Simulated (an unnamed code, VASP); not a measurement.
AlB3P4: VASP beside the unnamed code

```xyz
8
Lattice="3.2747 -4.4866 0.0000 3.2747 4.4866 0.0000 0.0000 0.0000 3.2144" Properties=species:S:1:pos:R:3 pbc="T T T"
Al    3.2747    0.0000    0.0000
B     1.6373    2.2433    1.6072
B     1.6373   -2.2433    1.6072
B     0.0000    0.0000    0.0000
P     3.2747    2.4223    0.0000
P     5.0939    0.0000    1.6072
P     1.4554    0.0000    1.6072
P     3.2747   -2.4223    0.0000
```

Change from the starting cell: species swapped into the MnNi3O4 type (Cmmm, No. 65).

Alike in both runs: functional PBE; k mesh 3 × 3 × 5; occupations gaussian, width 0.2 eV; no spin polarisation.

The unnamed code relaxed the structure, and its values are those at the end. VASP's run is a single point on that final structure, the one shown.

|  | VASP | unnamed code |
| --- | --- | --- |
| version | VASP 6.6.1 | unnamed code |
| potentials or method | VASP PAW PBE potentials, release 64 (Al, B, P) | scalar-relativistic, plane waves, PAW |
| plane-wave cutoff (eV) | 500 | 420 |
| valence electrons in the cell | 32 | 32 |

|  | VASP | unnamed code | unnamed code less VASP |
| --- | --- | --- | --- |
| gap on the k mesh at the Fermi level (eV) | none | none | - |
| pressure (GPa) | -0.3 | -0.1 | +0.17 |
| rms of the force components (eV/Å) | 0.008 | 0.007 | -0.0003 |

A gap of «none» marks a metal or a gap that the smearing closes.

The k mesh is coarse, so the values compare programs but aren't converged.

How long it took:

|  | VASP | unnamed code |
| --- | --- | --- |
| wall time | not given | 13 s |
| run on | 1 core | 1 thread |
| processor | AMD EPYC 7571 | Arm Neoverse V2 |
| launch command | `mpirun -np 1 vasp_std > vasp.out` | `dft run input.yaml --threads 1 --pin off --max-ram 2560MiB --backend cpu --events-out ev --progress --plain --runs-dir out` |

Each run was timed once on a shared host, so it is rough. The unnamed code's time covers its whole relaxation, of 6 steps. The unnamed code was a development build.
